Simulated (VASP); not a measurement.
MgO, 2 atoms in the cell. The cell holds a slab with vacuum, 2 atoms: a = 3.245 Å, b = 3.245 Å, c = 28.000 Å, α = 90.00°, β = 90.00°, γ = 120.00°. 

* Program: VASP 6.6.1
* Task: single point
* Functional: LDA
* Potentials or basis: VASP PAW LDA potentials, release 64 (Mg, O)
* Cutoff: 520 eV
* k mesh: 9 × 9 × 1
* Occupations: gaussian, width 0.02 eV
* Spin: no spin polarisation
* Dipole correction: yes
* Further INCAR settings: ALGO = Normal; EDIFF = 1e-06; NBANDS = 11; NELMDL = -8

Potentials or basis: VASP PAW LDA potentials, release 64 (Mg, O).

Command:

```sh
$ cat potpaw_LDA.64/Mg/POTCAR potpaw_LDA.64/O/POTCAR > POTCAR
$ mpirun -np 1 vasp_std > vasp.out
```

Hardware: 1 thread of Intel Xeon 6975P-C, with other jobs on the host.

Problem. How long does it take, and how much memory?

Solution. It took 43 s on 1 thread of Intel Xeon 6975P-C (shared host), peak memory 0.27 GiB. Counts: scf iterations 24, k points 12.
